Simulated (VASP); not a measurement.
# CSO in VASP: a series of runs, part 2 of 2

VASP 6.6.1. The steps go on from the part before.

### Step 4. Single point, r2SCAN+D3(BJ)

This run uses another cell than the first one, of 30.43 Å³/atom.

Input file POSCAR:

```
CSO
1.0
    9.0057580000      0.0000000000      0.0000000000
    0.0000000000      9.0057580000      0.0000000000
    0.0000000000      0.0000000000      9.0057580000
O C S
8 8 8
Direct
    0.8034304275      0.0023540495      0.0482580145
    0.5288949581      0.4933510316     -0.0265718888
    0.4709320415      0.8428940684      0.5365567229
    0.2602001964      0.3661990473      0.7401820036
    0.1979622370      0.4487795475      0.1696359152
    0.5925542303      0.1868582300      0.6832184476
    1.0240337349      0.5783077893      0.9046323474
    0.4923405670      0.2699495145      0.2334950595
    0.8135461779     -0.0008439045      0.1742773901
    0.5766421883      0.5349133299      0.0818809477
    0.4059291844      0.8185207730      0.6422779737
    0.2519943352      0.2913358320      0.6346384169
    0.1548897938      0.5128052519      0.2749241097
    0.6062787830      0.3037612159      0.6332948320
    0.9769527451      0.4549089594      0.9096846706
    0.4355213631      0.1867249820      0.1519805440
    0.8423610761      0.0190433720      0.3401823589
    0.6890591553      0.6228570654      0.1921659454
    0.3032393276      0.7759480102      0.7788128440
    0.2035586566      0.1683034343      0.5175577669
    0.0865002146      0.5942753514      0.4084053780
    0.6376142908      0.4654799740      0.5899669967
    0.9019895938      0.2995861092      0.9242309198
    0.3871301005      0.0690558196      0.0263609127
```

Input file INCAR.step1:

```
  PREC = Accurate
  ENCUT = 580
  ISMEAR = -1
  SIGMA = 0.02
  LREAL = False
  LASPH = True
  NELM = 120
  NBANDS = 82
  GGA = PE
  ALGO = Normal
  EDIFF = 1E-5
  LWAVE = True
  LCHARG = False
  GGA_COMPAT = False
```

Input file INCAR.step2:

```
  PREC = Accurate
  ENCUT = 580
  EDIFF = 1E-6
  ISMEAR = -1
  SIGMA = 0.02
  LREAL = False
  LASPH = True
  NELM = 120
  ALGO = Normal
  ISIF = 2
  LWAVE = False
  LCHARG = False
  METAGGA = R2SCAN
  LMIXTAU = True
  IVDW = 12
  VDW_S6 = 1.0
  VDW_S8 = 0.78981345
  VDW_A1 = 0.49484001
  VDW_A2 = 5.73083694
  NBANDS = 82
  ISTART = 1
  GGA_COMPAT = False
```

Input file KPOINTS:

```
Automatic mesh
0
Gamma
  1 1 1
```

Potentials or basis: VASP PAW PBE potentials, release 64 (O, C, S).

On the command line:

```bash
$ cat potpaw_PBE.64/O/POTCAR potpaw_PBE.64/C/POTCAR potpaw_PBE.64/S/POTCAR > POTCAR
$ cp INCAR.step1 INCAR
$ mpirun -np 1 vasp_gam > vasp.out
$ cp INCAR.step2 INCAR
$ mpirun -np 1 vasp_gam > vasp.out
```

OUTCAR:

```text
PREC = Accurate
   ENCUT = 580
   EDIFF = 1E-6
   ISMEAR = -1
   LREAL = False
   LASPH = True
   NELM = 120
   ISIF = 2
   METAGGA = R2SCAN
   IVDW = 12
   ISTART = 1
 IVDW          = 12

 ion  position               nearest neighbor table
   1  0.803  0.002  0.048-   9 1.14
   2  0.529  0.493  0.973-  10 1.13
   3  0.471  0.843  0.537-  11 1.14
   4  0.260  0.366  0.740-  12 1.17
   5  0.198  0.449  0.170-  13 1.18
   6  0.593  0.187  0.683-  14 1.15
   7  0.024  0.578  0.905-  15 1.19
   8  0.492  0.270  0.233-  16 1.17
   9  0.814  0.999  0.174-   1 1.14  17 1.53
  10  0.577  0.535  0.082-   2 1.13  18 1.62
  11  0.406  0.819  0.642-   3 1.14  19 1.59
  12  0.252  0.291  0.635-   4 1.17  20 1.59
  13  0.155  0.513  0.275-   5 1.18  21 1.54
  14  0.606  0.304  0.633-   6 1.15  22 1.53
  15  0.977  0.455  0.910-   7 1.19  23 1.56
  16  0.436  0.187  0.152-   8 1.17  24 1.61
  17  0.842  0.019  0.340-   9 1.53
  18  0.689  0.623  0.192-  10 1.62
  19  0.303  0.776  0.779-  11 1.59
  20  0.204  0.168  0.518-  12 1.59
  21  0.087  0.594  0.408-  13 1.54
  22  0.638  0.465  0.590-  14 1.53
  23  0.902  0.300  0.924-  15 1.56
  24  0.387  0.069  0.026-  16 1.61

  LATTYP: Found a simple cubic cell.
 ALAT       =     9.0057580000

  Lattice vectors:

 A1 = (   9.0057580000,   0.0000000000,   0.0000000000)
 A2 = (   0.0000000000,   9.0057580000,   0.0000000000)
 A3 = (   0.0000000000,   0.0000000000,   9.0057580000)

Analysis of symmetry for initial positions (statically):
=====================================================================
 Subroutine PRICEL returns:
 Original cell was already a primitive cell.

 Routine SETGRP: Setting up the symmetry group for a
 simple cubic supercell.

[... 156 lines left out ...]
   IMIX   =      4    mixing-type and parameters
     AMIX     =   0.40;   BMIX     =  1.00
     AMIX_MAG =   1.60;   BMIX_MAG =  1.00
  volume/ion in A,a.u.               =      30.43       205.37
  Fermi-wavevector in a.u.,A,eV,Ry     =   0.916132  1.731238 11.419331  0.839297
  Thomas-Fermi vector in A             =   2.040952
   LORBIT       =      0    0 simple, 1 ext, 2 COOP (PROOUT), +10 PAW based schemes
   METAGGA = R2SCAN    functional components
   LHFCALC =     F    Hartree Fock is set to
   AEXX    =    0.0000 exact exchange contribution
   IVDW    =    12    specifies the selected vdW correction
   LEPSILON=     F    determine dielectric tensor
   LRPA    =     F    only Hartree local field effects (RPA)
 non-spin polarized calculation
  energy-cutoff  :      580.00
  volume of cell :      730.40
 maximum number of plane-waves:     11516
 NGX is ok and might be reduce to    70
   NGX = 35   NGY = 35   NGZ = 35

 number of electron     128.0000005 magnetization

 Free energy of the ion-electron system (eV)
  ---------------------------------------------------
  ext. energy  EPLUGINS =         0.00000000
  ---------------------------------------------------
  free energy    TOTEN  =      -202.17590703 eV

  energy without entropy =     -202.17590703  energy(sigma->0) =     -202.17590703

 E-fermi :  -2.9678     XC(G=0):  -6.0781

 val. band max:       -3.4894694870   @ k =   0.0000   0.0000   0.0000
 cond. band min:       1.0694946372   @ k =   0.0000   0.0000   0.0000
 fundamental gap:      4.5589641242
 Fermi energy:        -2.9678117729

 k-point     1 :       0.0000    0.0000    0.0000
  band No.  band energies     occupation
      1     -27.0293      2.00000
      2     -26.7984      2.00000
      3     -26.7952      2.00000
      4     -26.4900      2.00000
      5     -26.4355      2.00000
      6     -26.4239      2.00000
[... 68 lines left out ...]
     75       2.0475      0.00000
     76       2.1527      0.00000
 [bands above 76 left out]

------------------------ aborting loop because EDIFF is reached ----------------------------------------

 Edisp (eV)   -0.89581

 E8    (eV) :    -0.2072

  FORCE on cell =-STRESS in cart. coord.  units (eV):
  Direction    XX          YY          ZZ          XY          YZ          ZX
  --------------------------------------------------------------------------------------
  -------------------------------------------------------------------------------------
  Total      -3.19211    -3.76483     5.06511    -2.20947    -3.43691    -0.57959
  in kB      -7.00209    -8.25838    11.11064    -4.84662    -7.53907    -1.27136
  external pressure =       -1.38 kB  Pullay stress =        0.00 kB

 VOLUME and BASIS-vectors are now :
 -----------------------------------------------------------------------------
  energy-cutoff  :      580.00
  volume of cell :      730.40
      direct lattice vectors                 reciprocal lattice vectors
     9.005758000  0.000000000  0.000000000     0.111040070  0.000000000  0.000000000
     0.000000000  9.005758000  0.000000000     0.000000000  0.111040070  0.000000000
     0.000000000  0.000000000  9.005758000     0.000000000  0.000000000  0.111040070

 POSITION                                       TOTAL-FORCE (eV/Angst)
 -----------------------------------------------------------------------------------
      7.23550      0.02120      0.43460        -0.640661     -0.507311     -3.237316
      4.76310      4.44300      8.76646        -2.418600     -1.950615     -2.667247
      4.24110      7.59090      4.83210         1.729656      0.677764     -2.241237
      2.34330      3.29790      6.66590         0.711201      0.360258     -0.574449
      1.78280      4.04160      1.52770         0.045333      0.384061      0.696899
      5.33640      1.68280      6.15290        -0.512091     -1.905139      0.245112
[... 16 lines left out ...]
      8.12310      2.69800      8.32340         0.392217      0.312529     -0.179525
      3.48640      0.62190      0.23740         0.259295      1.596215      1.854045
 -----------------------------------------------------------------------------------
    total drift:                               -0.000189     -0.001500     -0.000386

  FREE ENERGIE OF THE ION-ELECTRON SYSTEM (eV)
  ---------------------------------------------------
  free  energy   TOTEN  =      -203.0717122686 eV

  energy  without entropy=     -203.0717122686  energy(sigma->0) =     -203.07171227
```

OUTCAR.step1:

```text
PREC = Accurate
   ENCUT = 580
   ISMEAR = -1
   LREAL = False
   LASPH = True
   NELM = 120
[... 345 lines left out ...]
      5.33640      1.68280      6.15290        -0.564524     -2.692675      0.598447
[... 16 lines left out ...]
      8.12310      2.69800      8.32340         0.225895     -0.042870     -0.154872
      3.48640      0.62190      0.23740         0.152306      1.301427      1.566744
 -----------------------------------------------------------------------------------
    total drift:                                0.000356     -0.000700     -0.001529

  FREE ENERGIE OF THE ION-ELECTRON SYSTEM (eV)
  ---------------------------------------------------
  free  energy   TOTEN  =      -157.7251422848 eV

  energy  without entropy=     -157.7251422848  energy(sigma->0) =     -157.72514228
```

Wall time 6.9 min (1 thread of Intel Xeon 8481C, shared host); peak memory 0.82 GiB.

Results:

* Free energy: -203.0717 eV
* Pressure: -0.1 GPa
* Largest force: 6.325 eV/Å
* Dispersion energy per atom: -0.037 eV

Forces on the atoms (eV/Å):
```
O   -0.641 -0.507 -3.237
O   -2.419 -1.951 -2.667
O    1.730  0.678 -2.241
O    0.711  0.360 -0.574
O    0.045  0.384  0.697
O   -0.512 -1.905  0.245
O   -0.587 -2.133 -0.064
O   -0.498 -0.036  0.246
C    0.605  0.652  1.657
C    4.294  3.324  3.244
C   -2.607 -1.057  3.083
C   -1.647 -1.591  0.071
C    0.064 -0.760 -1.252
C    0.601  1.037  0.430
C    0.167  1.911  0.204
C    0.251 -1.584 -2.023
S   -0.011 -0.212  1.609
S   -1.848 -1.343 -0.624
S    0.878  0.355 -0.914
S    0.890  1.201  0.510
S   -0.081  0.388  0.608
S   -0.036  0.881 -0.681
S    0.392  0.313 -0.180
S    0.259  1.596  1.854
```

Levels at points of the mesh, in eV from the Fermi level:
| k point | band 61 | band 62 | band 63 | band 64 | band 65 | band 66 | band 67 | band 68 |
| --- | --- | --- | --- | --- | --- | --- | --- | --- |
| (0.00, 0.00, 0.00) | -0.77 | -0.72 | -0.59 | -0.52 | 4.04 | 4.14 | 4.56 | 4.67 |

Caveat: the k points lie up to 0.70 Å⁻¹ apart; the PAW data sets were made with another functional, which shifts forces and pressure a little.

### Step 5. Single point, r2SCAN+D3(BJ)

This run uses another cell than the first one, of 30.43 Å³/atom.

Input file POSCAR:

```
CSO
1.0
    9.0057580000      0.0000000000      0.0000000000
    0.0000000000      9.0057580000      0.0000000000
    0.0000000000      0.0000000000      9.0057580000
O C S
8 8 8
Direct
    0.8048517404     -0.0055631075      0.0366099111
    0.5252084278      0.4944281203     -0.0167226346
    0.4474581707      0.8507334974      0.5345246896
    0.2758790543      0.3702520099      0.7269460272
    0.2222800124      0.4725754345      0.1684144744
    0.5846259693      0.1820057790      0.6841844962
    1.0361593105      0.5612742425      0.8896086259
    0.4688111761      0.2692610661      0.2264662231
    0.8339553428     -0.0050634272      0.1622073345
    0.5941421033      0.5504478357      0.0747854872
    0.3915383913      0.8188649973      0.6400682763
    0.2359379410      0.2900810792      0.6376698108
    0.1533130248      0.5203226647      0.2715818036
    0.6020037403      0.3102681640      0.6617766100
    0.9797176429      0.4421948713      0.9042548112
    0.4334227058      0.1821168190      0.1420424577
    0.8399181946      0.0219082058      0.3393051423
    0.6946111588      0.6161169332      0.1985507494
    0.3100127718      0.7877626736      0.7958463907
    0.2003162865      0.1768757277      0.5157922298
    0.0746411351      0.5904888850      0.4001439968
    0.6442100709      0.4686779281      0.6032807011
    0.9111059835      0.2911803759      0.9266071773
    0.3920713837      0.0703771965      0.0197207165
```

Input file INCAR.step1:

```
SYSTEM = CSO
  PREC = Accurate
  ENCUT = 580
  ISMEAR = -1
  SIGMA = 0.02
  LREAL = .FALSE.
  LASPH = .TRUE.
  NELM = 120
  NBANDS = 82
  GGA = PE
  ALGO = Normal
  EDIFF = 1E-5
  LWAVE = .TRUE.
  LCHARG = .FALSE.
  GGA_COMPAT = .FALSE.
```

Input file INCAR.step2:

```
SYSTEM = CSO
  PREC = Accurate
  ENCUT = 580
  EDIFF = 1E-6
  ISMEAR = -1
  SIGMA = 0.02
  LREAL = .FALSE.
  LASPH = .TRUE.
  NELM = 120
  ALGO = Normal
  ISIF = 2
  LWAVE = .FALSE.
  LCHARG = .FALSE.
  METAGGA = R2SCAN
  LMIXTAU = .TRUE.
  IVDW = 12
  VDW_S6 = 1.0
  VDW_S8 = 0.78981345
  VDW_A1 = 0.49484001
  VDW_A2 = 5.73083694
  NBANDS = 82
  ISTART = 1
  GGA_COMPAT = .FALSE.
```

Input file KPOINTS:

```
Automatic mesh
0
G
  1 1 1
  0 0 0
```

On the command line:

```bash
$ cat potpaw_PBE.64/O/POTCAR potpaw_PBE.64/C/POTCAR potpaw_PBE.64/S/POTCAR > POTCAR
$ cp INCAR.step1 INCAR
$ mpirun -np 1 vasp_gam > vasp.out
$ cp INCAR.step2 INCAR
$ mpirun -np 1 vasp_gam > vasp.out
```

Wall time 9.5 min (1 thread of Intel Xeon 8481C, shared host); peak memory 0.83 GiB.

The run converged. Its results:

| Quantity | Value |
| --- | --- |
| Free energy | -203.1935 eV |
| Pressure | 0.7 GPa |
| Largest force | 8.230 eV/Å |
| Dispersion energy per atom | -0.037 eV |

Forces on the atoms (eV/Å):
```
O    0.507 -0.555 -0.466
O   -1.074 -0.628 -1.334
O    2.819  1.245 -5.393
O    0.610  2.160  2.314
O   -1.494  0.682  1.943
O   -0.180  1.606  0.285
O   -1.157 -2.054  0.178
O    0.896  2.053  2.445
C   -0.931  1.109  2.833
C    1.106  0.390  1.198
C   -3.713 -1.353  7.219
C   -0.077 -1.464 -1.458
C    2.968 -1.743 -4.223
C    0.665 -1.106 -0.915
C    2.094  4.256 -0.407
C   -0.486 -1.336 -1.804
S    0.357 -0.674 -2.325
S   -0.022  0.214  0.081
S    0.892  0.002 -1.982
S   -0.564 -0.755 -0.839
S   -1.509  1.112  2.323
S   -0.430 -0.461  0.581
S   -0.968 -2.063  0.210
S   -0.308 -0.636 -0.466
```

Stress tensor (GPa, compression positive):
```
0.20 0.62 0.28
0.62 0.67 1.11
0.28 1.11 1.13
```

Levels at points of the mesh, in eV from the Fermi level:
```tsv
k point	band 61	band 62	band 63	band 64	band 65	band 66	band 67	band 68
(0.00, 0.00, 0.00)	-0.70	-0.64	-0.49	-0.49	4.31	4.50	4.71	4.79
```

Caveat: the k points lie up to 0.70 Å⁻¹ apart; the PAW data sets were made with another functional, which shifts forces and pressure a little.

### Step 6. Single point, r2SCAN+D3(BJ)

This run uses another cell than the first one, of 17.90 Å³/atom.

Input file POSCAR:

```
CSO
1.0
    7.4482640000      0.0000000000      0.0000000000
    0.0000000000      7.5780830000      0.0000000000
    0.0000000000      0.0000000000      7.6094390000
O C S
8 8 8
Direct
    0.7925470955     -0.0439820994      0.0483347064
    0.4939943053      0.5015384498     -0.0190289981
    0.4630072189      0.9126978419      0.4600339131
    0.2017382842      0.3249238627      0.8235429708
    0.2451980757      0.4795144102      0.1553728205
    0.6667862471      0.0391523819      0.7765487048
    0.9991589987      0.6211465353      0.8303765889
    0.5572305171      0.2002089447      0.2987342431
    0.8296429879     -0.0061625084      0.1982931987
    0.6059935577      0.5838679782      0.0398715332
    0.3823709793      0.8794044615      0.5886110658
    0.2035776390      0.2868931364      0.6739393009
    0.1730604608      0.5663965412      0.2558138649
    0.6164120928      0.1848224676      0.7497136123
    0.9274778660      0.5016308214      0.8925362303
    0.4588048974      0.1382407662      0.1934570998
    0.8668999917      0.0070202451      0.3941552064
    0.7756438279      0.6407161283      0.1467256653
    0.2922560210      0.8556253607      0.7604502776
    0.2331952788      0.2596962847      0.4810867135
    0.0872149537      0.6787072667      0.4004631616
    0.6023282741      0.3657785221      0.6625586985
    0.8865958564      0.3066474727      0.9675089057
    0.3060713208      0.1055543994      0.0607666347
```

Input file INCAR.step1:

```
ALGO = Normal
EDIFF = 1E-5
ENCUT = 580
GGA = PE
GGA_COMPAT = False
ISMEAR = -1
LASPH = True
LCHARG = False
LREAL = False
LWAVE = True
NBANDS = 82
NELM = 120
PREC = Accurate
SIGMA = 0.02
```

Input file INCAR.step2:

```
ALGO = Normal
EDIFF = 1E-6
ENCUT = 580
GGA_COMPAT = False
ISIF = 2
ISMEAR = -1
ISTART = 1
IVDW = 12
LASPH = True
LCHARG = False
LMIXTAU = True
LREAL = False
LWAVE = False
METAGGA = R2SCAN
NBANDS = 82
NELM = 120
PREC = Accurate
SIGMA = 0.02
VDW_A1 = 0.49484001
VDW_A2 = 5.73083694
VDW_S6 = 1.0
VDW_S8 = 0.78981345
```

Input file KPOINTS:

```
k-points
0
Gamma
  1 1 1
```

Potentials or basis: VASP PAW PBE potentials, release 64 (O, C, S).

On the command line:

```bash
$ cat potpaw_PBE.64/O/POTCAR potpaw_PBE.64/C/POTCAR potpaw_PBE.64/S/POTCAR > POTCAR
$ cp INCAR.step1 INCAR
$ mpirun -np 1 vasp_gam > vasp.out
$ cp INCAR.step2 INCAR
$ mpirun -np 1 vasp_gam > vasp.out
```

It took 3.7 min on 1 thread of Intel Xeon 8481C, shared host; peak memory 0.53 GiB.

It converged, with:

| Quantity | Value |
| --- | --- |
| Free energy | -198.2692 eV |
| Pressure | 8.3 GPa |
| Largest force | 4.088 eV/Å |
| Dispersion energy per atom | -0.064 eV |

Forces in eV/Å, atoms in the order of the input:
```
O    1.220  1.927  3.125
O   -2.505 -0.922 -2.086
O   -0.359 -0.785  0.182
O    0.589 -0.285 -1.211
O    0.335 -1.218 -1.547
O   -1.308  1.034  0.045
O   -0.027  1.480 -1.143
O   -0.448 -0.487 -1.330
C   -0.720 -0.998 -3.289
C    2.969  0.823  2.687
C    2.222  0.877 -3.187
C    0.198  1.090  2.472
C   -0.421  0.976  1.487
C    1.809 -2.006 -1.171
C    0.251 -3.718  1.512
C    0.152  1.574  0.680
S    0.301  0.734  0.922
S   -1.556 -0.116  0.828
S   -1.780 -0.960  2.867
S   -0.588 -0.811 -2.075
S   -0.210  0.195  0.610
S   -0.545  1.164 -0.684
S    0.033  1.407 -0.355
S    0.388 -0.976  0.659
```

Stress tensor (GPa, compression positive):
```
 8.54 -0.55 -1.48
-0.55  7.02  1.37
-1.48  1.37  9.35
```

Levels at points of the mesh, in eV from the Fermi level:
```csv
k point,band 61,band 62,band 63,band 64,band 65,band 66,band 67,band 68
"(0.00, 0.00, 0.00)",-1.29,-1.11,-0.91,-0.49,2.86,3.02,3.12,3.23
```

Caveat: the k points lie up to 0.84 Å⁻¹ apart, too coarse for converged energies, forces and pressures; the atoms stand as in a frame of molecular dynamics; the PAW data sets were made with another functional, which shifts forces and pressure a little.

### Step 7. Overview

```tsv
cell	pressure (GPa)	largest force (eV/Å)
a = 8.664, b = 8.824, c = 8.758 Å, 24 atoms, atomic positions A	-1.1	3.76
a = 9.006 Å, 24 atoms, atomic positions B	-2.1	5.16
a = 9.006 Å, 24 atoms, atomic positions C	-0.1	6.33
a = 9.006 Å, 24 atoms, atomic positions D	0.7	8.23
a = 7.448, b = 7.578, c = 7.609 Å, 24 atoms, atomic positions E	8.3	4.09
```

Alike in all rows: task single point; level r2SCAN+D3(BJ); potentials or basis VASP PAW PBE potentials, release 64 (O, C, S); no spin polarisation; k mesh 1 × 1 × 1; cutoff (eV) 580; smearing fermi-dirac 0.02 eV.

Caveats: all runs use coarse meshes; the PAW data sets were made with another functional, which shifts forces and pressure a little; the atoms stand as in a frame of molecular dynamics (at least some runs).

Absolute energies hang on the potentials; compare differences alone.
